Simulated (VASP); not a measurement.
# InP in VASP: a series of runs, part 2 of 2

VASP 6.6.1. The steps go on from the part before.

### 4 Single point, PBE+D3(BJ)

This run uses another cell than the first one.

Input file INCAR:

```
SYSTEM = InP
PREC = Accurate
ENCUT = 400
EDIFF = 1E-6
ISMEAR = 0
SIGMA = 0.02
LREAL = .FALSE.
LASPH = .TRUE.
NELM = 120
ALGO = Normal
ISIF = 2
LWAVE = .FALSE.
LCHARG = .TRUE.
LDIPOL = .TRUE.
IDIPOL = 3
DIPOL = 0.5 0.5 0.500
GGA = PE
IVDW = 12
LELF = .TRUE.
LVHAR = .TRUE.
LVACPOTAV = .TRUE.
NBANDS = 16
GGA_COMPAT = .FALSE.
NELMDL = -8
```

Input file KPOINTS:

```
regular mesh
0
G
  9 9 1
  0 0 0
```

Input file POSCAR:

```
InP
1.0
    4.1430000000      0.0000000000      0.0000000000
   -2.0715000000      3.5879432479      0.0000000000
    0.0000000000      0.0000000000     28.0000000000
In P
1 1
Direct
    0.3333333333      0.6666666667      0.5153035714
    0.6666666667      0.3333333333      0.4846964286
```

Potentials or basis: VASP PAW PBE potentials, release 64 (In_d, P).

On the command line:

```
> cat potpaw_PBE.64/In_d/POTCAR potpaw_PBE.64/P/POTCAR > POTCAR
> mpirun -np 1 vasp_std > vasp.out
```

OUTCAR:

```text
SYSTEM = InP
   PREC = Accurate
   ENCUT = 400
   EDIFF = 1E-6
   ISMEAR = 0
   LREAL = .FALSE.
   LASPH = .TRUE.
   NELM = 120
   ISIF = 2
   GGA = PE
   IVDW = 12
   NELMDL = -8
 IVDW          = 12

 ion  position               nearest neighbor table
   1  0.333  0.667  0.515-   2 2.54   2 2.54   2 2.54
   2  0.667  0.333  0.485-   1 2.54   1 2.54   1 2.54

  LATTYP: Found a hexagonal cell.
 ALAT       =     4.1430000000
 C/A-ratio  =     6.7583876418

  Lattice vectors:

 A1 = (   4.1430000000,   0.0000000000,   0.0000000000)
 A2 = (  -2.0715000000,   3.5879432479,   0.0000000000)
 A3 = (   0.0000000000,   0.0000000000,  28.0000000000)

Analysis of symmetry for initial positions (statically):
=====================================================================
 Subroutine PRICEL returns:
 Original cell was already a primitive cell.

 Routine SETGRP: Setting up the symmetry group for a
 hexagonal supercell.

 Subroutine GETGRP returns: Found  6 space group operations
 (whereof  6 operations were pure point group operations)
 out of a pool of 24 trial point group operations.

The static configuration has the point symmetry C_3v.

Analysis of symmetry for dynamics (positions and initial velocities):
=====================================================================
 Subroutine PRICEL returns:
 Original cell was already a primitive cell.

 Routine SETGRP: Setting up the symmetry group for a
 hexagonal supercell.

 Subroutine GETGRP returns: Found  6 space group operations
 (whereof  6 operations were pure point group operations)
 out of a pool of 24 trial point group operations.

The dynamic configuration has the point symmetry C_3v.

 Subroutine INISYM returns: Found  6 space group operations
 (whereof  6 operations are pure point group operations),
 and found     1 'primitive' translations

[... 104 lines left out ...]
  Thomas-Fermi vector in A             =   1.616405
   LORBIT       =      0    0 simple, 1 ext, 2 COOP (PROOUT), +10 PAW based schemes
   GGA     = PE    functional components
   LHFCALC =     F    Hartree Fock is set to
   AEXX    =    0.0000 exact exchange contribution
   IVDW    =    12    specifies the selected vdW correction
   LEPSILON=     F    determine dielectric tensor
   LRPA    =     F    only Hartree local field effects (RPA)
 non-spin polarized calculation
 Gauss-broadening in eV      SIGMA  =   0.02
  energy-cutoff  :      400.00
  volume of cell :      416.22
 maximum number of plane-waves:      7580
 NGX is ok and might be reduce to    28
   NGX = 13   NGY = 13   NGZ = 91

 dipolmoment           0.000000      0.000000      0.000004 electrons x Angstroem

 number of electron      17.9999998 magnetization

 dipolmoment           0.000000      0.000000     -0.132311 electrons x Angstroem

 Free energy of the ion-electron system (eV)
  ---------------------------------------------------
  ext. energy  EPLUGINS =         0.00000000
  ---------------------------------------------------
  free energy    TOTEN  =        -7.40831217 eV

  energy without entropy =       -7.40831217  energy(sigma->0) =       -7.40831217

 E-fermi :  -3.4172     XC(G=0):  -1.6187

 val. band max:       -3.5230205153   @ k =   0.0000   0.0000   0.0000
 cond. band min:      -2.2501441524   @ k =   0.4444   0.1111   0.0000
 fundamental gap:      1.2728763629
 Fermi energy:        -3.4171960551

 k-point     1 :       0.0000    0.0000    0.0000
  band No.  band energies     occupation
      1     -17.6268      2.00000
      2     -17.5363      2.00000
      3     -17.5363      2.00000
      4     -17.4202      2.00000
      5     -17.4202      2.00000
      6     -13.7031      2.00000
[... 205 lines left out ...]
      3     -17.5375      2.00000
      4     -17.4229      2.00000
      5     -17.3776      2.00000
      6     -12.1036      2.00000
[... 8 lines left out ...]
     15       3.7443      0.00000
     16       4.2219      0.00000

------------------------ aborting loop because EDIFF is reached ----------------------------------------

 Edisp (eV)   -0.26522

 E8    (eV) :    -0.1254

  FORCE on cell =-STRESS in cart. coord.  units (eV):
  Direction    XX          YY          ZZ          XY          YZ          ZX
  --------------------------------------------------------------------------------------
  -------------------------------------------------------------------------------------
  Total      -0.33036    -0.33036    -0.75431    -0.00000    -0.00000    -0.00000
  in kB      -1.27167    -1.27167    -2.90363    -0.00000    -0.00000    -0.00000
  external pressure =       -1.82 kB  Pullay stress =        0.00 kB

 VOLUME and BASIS-vectors are now :
 -----------------------------------------------------------------------------
  energy-cutoff  :      400.00
  volume of cell :      416.22
      direct lattice vectors                 reciprocal lattice vectors
     4.143000000  0.000000000  0.000000000     0.241370987  0.139355604  0.000000000
    -2.071500000  3.587943248  0.000000000     0.000000000  0.278711209  0.000000000
     0.000000000  0.000000000 28.000000000     0.000000000  0.000000000  0.035714286

 POSITION                                       TOTAL-FORCE (eV/Angst)
 -----------------------------------------------------------------------------------
     -0.00000      2.39196     14.42850        -0.000000      0.000000     -0.863462
      2.07150      1.19598     13.57150         0.000000      0.000000      0.863462
 -----------------------------------------------------------------------------------
    total drift:                               -0.000000      0.000000     -0.001178

  FREE ENERGIE OF THE ION-ELECTRON SYSTEM (eV)
  ---------------------------------------------------
  free  energy   TOTEN  =        -7.6735308927 eV

  energy  without entropy=       -7.6735308927  energy(sigma->0) =       -7.67353089

 vacuum level on the upper side and lower side of the slab         0.363         1.974
```

OSZICAR:

```text
N       E                     dE             d eps       ncg     rms          rms(c)
DAV:   1     0.913302498333E+02    0.91330E+02   -0.57396E+03   464   0.614E+02
DAV:   2     0.993087901224E+00   -0.90337E+02   -0.87530E+02   456   0.189E+02
DAV:   3    -0.782165800839E+01   -0.88147E+01   -0.87474E+01   464   0.634E+01
[... 19 lines left out ...]
DAV:  23    -0.740829943047E+01   -0.21963E-04   -0.88870E-07   400   0.308E-03    0.165E-03
DAV:  24    -0.740830523803E+01   -0.58076E-05   -0.11743E-07   384   0.139E-03    0.123E-03
DAV:  25    -0.740831022491E+01   -0.49869E-05   -0.13157E-07   336   0.102E-03    0.920E-04
DAV:  26    -0.740831170739E+01   -0.14825E-05   -0.23521E-08   432   0.104E-03    0.474E-04
DAV:  27    -0.740831216733E+01   -0.45994E-06   -0.34621E-09   352   0.524E-04
   1 F= -.76735309E+01 E0= -.76735309E+01  d E =-.193197E-15
```

stdout:

```text
POSCAR found type information on POSCAR InP
 POSCAR found :  2 types and       2 ions
 scaLAPACK will be used
 LDA part: xc-table for (Slater+PW92), standard interpolation
 POSCAR, INCAR and KPOINTS ok, starting setup
 FFT: planning ... GRIDC
 FFT: planning ... GRID_SOFT
 FFT: planning ... GRID
 WAVECAR not read
 entering main loop
 -----------------------------------------------------------------------------
|                                                                             |
|           W    W    AA    RRRRR   N    N  II  N    N   GGGG   !!!           |
|           W    W   A  A   R    R  NN   N  II  NN   N  G    G  !!!           |
|           W    W  A    A  R    R  N N  N  II  N N  N  G       !!!           |
|           W WW W  AAAAAA  RRRRR   N  N N  II  N  N N  G  GGG   !            |
|           WW  WW  A    A  R   R   N   NN  II  N   NN  G    G                |
|           W    W  A    A  R    R  N    N  II  N    N   GGGG   !!!           |
|                                                                             |
|     Did not find any points to average over, which means that no vacuum     |
|     field-free region was found. Please increase the size of  your cell     |
|     in the dimension of the dipole correction to obtain accurate            |
|     workfunction values.                                                    |
|                                                                             |
 -----------------------------------------------------------------------------
```

Run time: 2.3 min. Hardware: 1 thread of Intel Xeon 8481C, shared host; peak memory 0.4 GiB.

Results:

| Item | Value |
| --- | --- |
| Free energy | -7.6735 eV |
| Largest force | 0.863 eV/Å |
| Band gap on the k mesh | 1.27 eV (least direct gap 1.36 eV) |
| Dispersion energy per atom | -0.133 eV |

Forces in eV/Å, atoms in the order of the input:
```
In   0.000  0.000 -0.863
P    0.000  0.000  0.863
```

Caveat: spin-orbit coupling is left out, which moves the levels of the heavy elements.

### 5 Single point, PBE+D3(BJ)

This run uses another cell than the first one.

Input file INCAR:

```
SYSTEM = InP
ALGO = Normal
DIPOL = 0.5 0.5 0.500
EDIFF = 1E-6
ENCUT = 400
GGA = PE
GGA_COMPAT = .FALSE.
IDIPOL = 3
ISIF = 2
ISMEAR = 0
IVDW = 12
LASPH = .TRUE.
LCHARG = .TRUE.
LDIPOL = .TRUE.
LELF = .TRUE.
LREAL = .FALSE.
LVACPOTAV = .TRUE.
LVHAR = .TRUE.
LWAVE = .FALSE.
NBANDS = 16
NELM = 120
NELMDL = -8
PREC = Accurate
SIGMA = 0.02
```

Input file KPOINTS:

```
k-points
0
G
  9 9 1
  0 0 0
```

Input file POSCAR:

```
InP
1.0
    4.3450000000      0.0000000000      0.0000000000
   -2.1725000000      3.7628803794      0.0000000000
    0.0000000000      0.0000000000     28.0000000000
In P
1 1
Direct
    0.3333333333      0.6666666667      0.5153035714
    0.6666666667      0.3333333333      0.4846964286
```

Potentials or basis: VASP PAW PBE potentials, release 64 (In_d, P).

On the command line:

```
> cat potpaw_PBE.64/In_d/POTCAR potpaw_PBE.64/P/POTCAR > POTCAR
> mpirun -np 1 vasp_std > vasp.out
```

OUTCAR:

```text
SYSTEM = InP
   EDIFF = 1E-6
   ENCUT = 400
   GGA = PE
   ISIF = 2
   ISMEAR = 0
   IVDW = 12
   LASPH = .TRUE.
   LREAL = .FALSE.
   NELM = 120
   NELMDL = -8
   PREC = Accurate
 IVDW          = 12

 ion  position               nearest neighbor table
   1  0.333  0.667  0.515-   2 2.65   2 2.65   2 2.65
   2  0.667  0.333  0.485-   1 2.65   1 2.65   1 2.65

  LATTYP: Found a hexagonal cell.
 ALAT       =     4.3450000000
 C/A-ratio  =     6.4441887227

  Lattice vectors:

 A1 = (   4.3450000000,   0.0000000000,   0.0000000000)
 A2 = (  -2.1725000000,   3.7628803794,   0.0000000000)
 A3 = (   0.0000000000,   0.0000000000,  28.0000000000)

Analysis of symmetry for initial positions (statically):
=====================================================================
 Subroutine PRICEL returns:
 Original cell was already a primitive cell.

 Routine SETGRP: Setting up the symmetry group for a
 hexagonal supercell.

 Subroutine GETGRP returns: Found  6 space group operations
 (whereof  6 operations were pure point group operations)
 out of a pool of 24 trial point group operations.

The static configuration has the point symmetry C_3v.
[... 153 lines left out ...]

 val. band max:       -3.8673186358   @ k =   0.0000   0.0000   0.0000
 cond. band min:      -2.7606131925   @ k =   0.0000   0.0000   0.0000
 fundamental gap:      1.1067054433
 Fermi energy:        -3.7481846673

 k-point     1 :       0.0000    0.0000    0.0000
  band No.  band energies     occupation
      1     -17.7911      2.00000
      2     -17.7090      2.00000
      3     -17.7090      2.00000
      4     -17.6007      2.00000
      5     -17.6007      2.00000
      6     -13.4430      2.00000
[... 205 lines left out ...]
      3     -17.7162      2.00000
      4     -17.6091      2.00000
      5     -17.5679      2.00000
      6     -12.2351      2.00000
[... 8 lines left out ...]
     15       3.3772      0.00000
     16       3.6662      0.00000

------------------------ aborting loop because EDIFF is reached ----------------------------------------

 Edisp (eV)   -0.23746

 E8    (eV) :    -0.1122

  FORCE on cell =-STRESS in cart. coord.  units (eV):
  Direction    XX          YY          ZZ          XY          YZ          ZX
  --------------------------------------------------------------------------------------
  -------------------------------------------------------------------------------------
  Total      -2.72332    -2.72332    -0.95657    -0.00000    -0.00000    -0.00000
  in kB      -9.53104    -9.53104    -3.34779    -0.00000    -0.00000    -0.00000
  external pressure =       -7.47 kB  Pullay stress =        0.00 kB

 VOLUME and BASIS-vectors are now :
 -----------------------------------------------------------------------------
  energy-cutoff  :      400.00
  volume of cell :      457.79
      direct lattice vectors                 reciprocal lattice vectors
     4.345000000  0.000000000  0.000000000     0.230149597  0.132876932  0.000000000
    -2.172500000  3.762880379  0.000000000     0.000000000  0.265753864  0.000000000
     0.000000000  0.000000000 28.000000000     0.000000000  0.000000000  0.035714286

 POSITION                                       TOTAL-FORCE (eV/Angst)
 -----------------------------------------------------------------------------------
     -0.00000      2.50859     14.42850        -0.000000      0.000000     -1.099043
      2.17250      1.25429     13.57150         0.000000     -0.000000      1.099043
 -----------------------------------------------------------------------------------
    total drift:                               -0.000001      0.000001     -0.000300

  FREE ENERGIE OF THE ION-ELECTRON SYSTEM (eV)
  ---------------------------------------------------
  free  energy   TOTEN  =        -7.5230134408 eV

  energy  without entropy=       -7.5230134408  energy(sigma->0) =       -7.52301344

 vacuum level on the upper side and lower side of the slab         0.330         1.821
```

stdout:

```text
POSCAR found type information on POSCAR InP
 POSCAR found :  2 types and       2 ions
 scaLAPACK will be used
 LDA part: xc-table for (Slater+PW92), standard interpolation
 POSCAR, INCAR and KPOINTS ok, starting setup
 FFT: planning ... GRIDC
 FFT: planning ... GRID_SOFT
 FFT: planning ... GRID
 WAVECAR not read
 entering main loop
 -----------------------------------------------------------------------------
|                                                                             |
|           W    W    AA    RRRRR   N    N  II  N    N   GGGG   !!!           |
|           W    W   A  A   R    R  NN   N  II  NN   N  G    G  !!!           |
|           W    W  A    A  R    R  N N  N  II  N N  N  G       !!!           |
|           W WW W  AAAAAA  RRRRR   N  N N  II  N  N N  G  GGG   !            |
|           WW  WW  A    A  R   R   N   NN  II  N   NN  G    G                |
|           W    W  A    A  R    R  N    N  II  N    N   GGGG   !!!           |
|                                                                             |
|     Did not find any points to average over, which means that no vacuum     |
|     field-free region was found. Please increase the size of  your cell     |
|     in the dimension of the dipole correction to obtain accurate            |
|     workfunction values.                                                    |
|                                                                             |
 -----------------------------------------------------------------------------
```

Wall time 2.6 min (1 thread of Intel Xeon 8481C, shared host); peak memory 0.4 GiB.

Results:

```
Free energy                : -7.5230 eV
Largest force              : 1.099 eV/Å
Band gap on the k mesh     : 1.11 eV
Dispersion energy per atom : -0.119 eV
```

Forces in eV/Å, atoms in the order of the input:
```
In   0.000  0.000 -1.099
P    0.000  0.000  1.099
```

Caveat: spin-orbit coupling is left out, which moves the levels of the heavy elements.

### 6 Single point, PBE+D3(BJ)

Input file INCAR:

```
ALGO = Normal ; DIPOL = 0.5 0.5 0.500
EDIFF = 1E-6 ; ENCUT = 400
GGA = PE ; GGA_COMPAT = False
IDIPOL = 3 ; ISIF = 2
ISMEAR = 0 ; IVDW = 12
LASPH = True ; LCHARG = True
LDIPOL = True ; LELF = True
LREAL = False ; LVACPOTAV = True
LVHAR = True ; LWAVE = False
NBANDS = 16 ; NELM = 120
NELMDL = -8 ; PREC = Accurate
SIGMA = 0.02
```

Input file KPOINTS:

```
k-points
0
Gamma
  9 9 1
```

Input file POSCAR:

```
InP
1.0
    4.2780000000      0.0000000000      0.0000000000
   -2.1390000000      3.7048566774      0.0000000000
    0.0000000000      0.0000000000     28.0000000000
In P
1 1
Direct
    0.3333333333      0.6666666667      0.5153035714
    0.6666666667      0.3333333333      0.4846964286
```

Potentials or basis: VASP PAW PBE potentials, release 64 (In_d, P).

On the command line:

```
> cat potpaw_PBE.64/In_d/POTCAR potpaw_PBE.64/P/POTCAR > POTCAR
> mpirun -np 1 vasp_std > vasp.out
```

Run time: 80 s. Hardware: 1 thread of Intel Xeon 8481C, shared host; peak memory 0.41 GiB.

Results (log left out):

```yaml
Free_energy: -7.5966 eV
Largest_force: 1.048 eV/Å
Band_gap_on_the_k_mesh: 1.20 eV
Dispersion_energy_per_atom: -0.123 eV
```

Forces in eV/Å, atoms in the order of the input:
```
In   0.000  0.000 -1.048
P    0.000  0.000  1.048
```

Levels at points of the mesh, in eV from the valence-band top:
```tsv
k point	band 7	band 8	band 9	band 10	band 11	band 12
(0.00, 0.00, 0.00)	-2.59	0.00	0.00	1.20	2.70	4.19
```

Caveat: spin-orbit coupling is left out, which moves the levels of the heavy elements.

### 7 The runs side by side

```tsv
cell	gap on the mesh (eV)	largest force (eV/Å)
a = 4.278, b = 4.278, c = 28.000 Å, angles 90.0, 90.0, 120.0°, 2 atoms, atomic positions A	0.47	0.12
a = 4.210, b = 4.210, c = 28.000 Å, angles 90.0, 90.0, 120.0°, 2 atoms, atomic positions B	0.65	0.12
a = 4.143, b = 4.143, c = 28.000 Å, angles 90.0, 90.0, 120.0°, 2 atoms, atomic positions C	1.27	0.86
a = 4.345, b = 4.345, c = 28.000 Å, angles 90.0, 90.0, 120.0°, 2 atoms, atomic positions C	1.11	1.10
a = 4.278, b = 4.278, c = 28.000 Å, angles 90.0, 90.0, 120.0°, 2 atoms, atomic positions C	1.20	1.05
```

Alike in all rows: task single point; level PBE+D3(BJ); potentials or basis VASP PAW PBE potentials, release 64 (In_d, P); no spin polarisation; k mesh 9 × 9 × 1; cutoff (eV) 400; smearing gaussian 0.02 eV.

Caveats: spin-orbit coupling is left out, which moves the levels of the heavy elements; semilocal functionals underestimate gaps, and a narrow one can read as zero (at least some runs).

Total energies depend on the potentials used, so only differences within one code and one set of settings carry meaning.
